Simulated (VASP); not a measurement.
# Al (Fm-3m) in VASP: single point with revPBE+D3(BJ)

Aim: the single point of Al with revPBE+D3(BJ).

Everything below comes from runs of VASP 6.6.1. Logs are shortened: lines on timing, memory, paths and dates and some standing lists are left out, and cuts for length are marked.

### Step 1. The cell of the first run

The structure is cubic, space group Fm-3m (No. 225). The conventional cell has a = 3.949 Å, b = 3.949 Å, c = 3.949 Å, α = 90.00°, β = 90.00°, γ = 90.00°. Al (site symmetry m-3m) has 12 Al at 2.79 Å within 3.7 Å.

### Step 2. Single point, revPBE+D3(BJ)

File INCAR:

```
PREC = Accurate
ENCUT = 500
EDIFF = 1E-6
ISMEAR = 0
SIGMA = 0.1
LREAL = F
LASPH = T
NELM = 120
ALGO = Normal
ISIF = 2
LWAVE = F
LCHARG = T
GGA = RE
IVDW = 12
LELF = T
LVHAR = T
NBANDS = 8
GGA_COMPAT = F
```

File KPOINTS:

```
regular mesh
0
Gamma
  18 18 18
```

File POSCAR:

```
Al
1.0
    0.0000000000      1.9746246833      1.9746246833
    1.9746246833      0.0000000000      1.9746246833
    1.9746246833      1.9746246833      0.0000000000
Al
1
Direct
    0.0000000000      0.0000000000      0.0000000000
```

Potentials or basis: VASP PAW PBE potentials, release 64 (Al).

Started as:

```bash
> cat potpaw_PBE.64/Al/POTCAR > POTCAR
> mpirun -np 1 vasp_std > vasp.out
```

OUTCAR:

```text
PREC = Accurate
   ENCUT = 500
   EDIFF = 1E-6
   ISMEAR = 0
   LREAL = F
   LASPH = T
   NELM = 120
   ISIF = 2
   GGA = RE
   IVDW = 12
 IVDW          = 12

 ion  position               nearest neighbor table
   1  0.000  0.000  0.000-

  LATTYP: Found a face centered cubic cell.
 ALAT       =     3.9492493666

  Lattice vectors:

 A1 = (   0.0000000000,   1.9746246833,   1.9746246833)
 A2 = (   1.9746246833,   0.0000000000,   1.9746246833)
 A3 = (   1.9746246833,   1.9746246833,   0.0000000000)

Analysis of symmetry for initial positions (statically):
=====================================================================
 Subroutine PRICEL returns:
 Original cell was already a primitive cell.

 Routine SETGRP: Setting up the symmetry group for a
 face centered cubic supercell.

 Subroutine GETGRP returns: Found 48 space group operations
 (whereof 48 operations were pure point group operations)
 out of a pool of 48 trial point group operations.

The static configuration has the point symmetry O_h .

Analysis of symmetry for dynamics (positions and initial velocities):
=====================================================================
 Subroutine PRICEL returns:
 Original cell was already a primitive cell.

 Routine SETGRP: Setting up the symmetry group for a
 face centered cubic supercell.

 Subroutine GETGRP returns: Found 48 space group operations
 (whereof 48 operations were pure point group operations)
 out of a pool of 48 trial point group operations.

The dynamic configuration has the point symmetry O_h .

 Subroutine INISYM returns: Found 48 space group operations
 (whereof 48 operations are pure point group operations),
 and found     1 'primitive' translations

----------------------------------------------------------------------------------------

                                     Primitive cell

  volume of cell :      15.3987

  direct lattice vectors                    reciprocal lattice vectors
     0.000000000  1.974624683  1.974624683    -0.253212676  0.253212676  0.253212676
     1.974624683  0.000000000  1.974624683     0.253212676 -0.253212676  0.253212676
     1.974624683  1.974624683  0.000000000     0.253212676  0.253212676 -0.253212676

  length of vectors
     2.792541008  2.792541008  2.792541008     0.438577220  0.438577220  0.438577220

  position of ions in fractional coordinates (direct lattice)
     0.000000000  0.000000000  0.000000000

  ion indices of the primitive-cell ions
[... 75 lines left out ...]
   LREAL  =      F    real-space projection
   EDIFFG = 0.1E-04   stopping-criterion for IOM
   NSW    =      0    number of steps for IOM
   IBRION =     -1    ionic relax: 0-MD 1-quasi-New 2-CG
   NFREE  =      0    steps in history (QN), initial steepest desc. (CG)
   ISIF   =      2    stress and relaxation
   ISYM   =      2    0-nonsym 1-usesym 2-fastsym
   POTIM  = 0.5000    time-step for ionic-motion
   TEBEG  =    0.0;   TEEND  =   0.0 temperature during run
   PSTRESS=    0.0 pullay stress
   NELECT =       3.0000    total number of electrons
   NUPDOWN=      -1.0000    fix difference up-down
   EMIN   =  10.00;   EMAX   =-10.00  energy-range for DOS
   EFERMI =   0.00;   METHOD = LEGACY
   ISMEAR =     0;   SIGMA  =   0.10  broadening in eV -4-tet -1-fermi 0-gaus
   EFERMI_NEDOS =   21; number of points for ismear=-14 and -15
   IALGO  =     38    algorithm
   IMIX   =      4    mixing-type and parameters
     AMIX     =   0.40;   BMIX     =  1.00
     AMIX_MAG =   1.60;   BMIX_MAG =  1.00
  volume/ion in A,a.u.               =      15.40       103.92
  Fermi-wavevector in a.u.,A,eV,Ry     =   0.949046  1.793437 12.254614  0.900689
  Thomas-Fermi vector in A             =   2.077292
   LORBIT       =      0    0 simple, 1 ext, 2 COOP (PROOUT), +10 PAW based schemes
   GGA     = RE    functional components
   LHFCALC =     F    Hartree Fock is set to
   AEXX    =    0.0000 exact exchange contribution
   IVDW    =    12    specifies the selected vdW correction
   LEPSILON=     F    determine dielectric tensor
   LRPA    =     F    only Hartree local field effects (RPA)
 non-spin polarized calculation
 Gauss-broadening in eV      SIGMA  =   0.10
  energy-cutoff  :      500.00
  volume of cell :       15.40
 maximum number of plane-waves:       399
   NGX = 11   NGY = 11   NGZ = 11

 number of electron       3.0000000 magnetization

 Free energy of the ion-electron system (eV)
  ---------------------------------------------------
  ext. energy  EPLUGINS =         0.00000000
  ---------------------------------------------------
  free energy    TOTEN  =        -3.52500180 eV

  energy without entropy =       -3.52227100  energy(sigma->0) =       -3.52363640

 E-fermi :   8.8134     XC(G=0): -10.4066

 val. band max:        8.8073793784   @ k =  -0.2222   0.3889   0.1667
 cond. band min:       8.8172217208   @ k =  -0.3333   0.3889   0.0556
 fundamental gap:      0.0098423424
 Fermi energy:         8.8134115686

 k-point     1 :       0.0000    0.0000    0.0000
  band No.  band energies     occupation
      1      -2.8071      2.00000
      2      21.8053      0.00000
      3      21.8053      0.00000
      4      21.8053      0.00000
      5      23.9423      0.00000
      6      23.9423      0.00000
      7      23.9423      0.00000
      8      25.7319      0.00000
[... 243 lines left out ...]
 k-point    24 :      -0.2222    0.0556    0.0000
  band No.  band energies     occupation
      1      -1.0901      2.00000
      2      12.8121      0.00000
      3      18.5528      0.00000
      4      21.5099      0.00000
      5      23.3669      0.00000
      6      24.4414      0.00000
      7      24.9551      0.00000
      8      27.2251      0.00000

 [... further k-points ...]

------------------------ aborting loop because EDIFF is reached ----------------------------------------

 Edisp (eV)   -0.68682

 E8    (eV) :    -0.4865

  FORCE on cell =-STRESS in cart. coord.  units (eV):
  Direction    XX          YY          ZZ          XY          YZ          ZX
  --------------------------------------------------------------------------------------
  -------------------------------------------------------------------------------------
  Total      -0.01606    -0.01606    -0.01606    -0.00000    -0.00000     0.00000
  in kB      -1.67074    -1.67074    -1.67074    -0.00000    -0.00000     0.00000
  external pressure =       -1.67 kB  Pullay stress =        0.00 kB

 VOLUME and BASIS-vectors are now :
 -----------------------------------------------------------------------------
  energy-cutoff  :      500.00
  volume of cell :       15.40
      direct lattice vectors                 reciprocal lattice vectors
     0.000000000  1.974624683  1.974624683    -0.253212676  0.253212676  0.253212676
     1.974624683  0.000000000  1.974624683     0.253212676 -0.253212676  0.253212676
     1.974624683  1.974624683  0.000000000     0.253212676  0.253212676 -0.253212676

 POSITION                                       TOTAL-FORCE (eV/Angst)
 -----------------------------------------------------------------------------------
      0.00000      0.00000      0.00000         0.000000      0.000000     -0.000000
 -----------------------------------------------------------------------------------
    total drift:                                0.000000      0.000000     -0.000000

  FREE ENERGIE OF THE ION-ELECTRON SYSTEM (eV)
  ---------------------------------------------------
  free  energy   TOTEN  =        -4.2118254131 eV

  energy  without entropy=       -4.2090946158  energy(sigma->0) =       -4.21046001
```

Run time: 25 s. Hardware: 1 thread of Intel Xeon 8481C, shared host; peak memory 0.14 GiB.

What came out:

```
Free energy                : -4.2118 eV
Pressure                   : -0.2 GPa
Band gap on the k mesh     : zero (an odd number of electrons rules out a gap without spin polarisation)
Dispersion energy per atom : -0.687 eV
```

Caveat: the PAW data sets were made with another functional, which shifts forces and pressure a little.
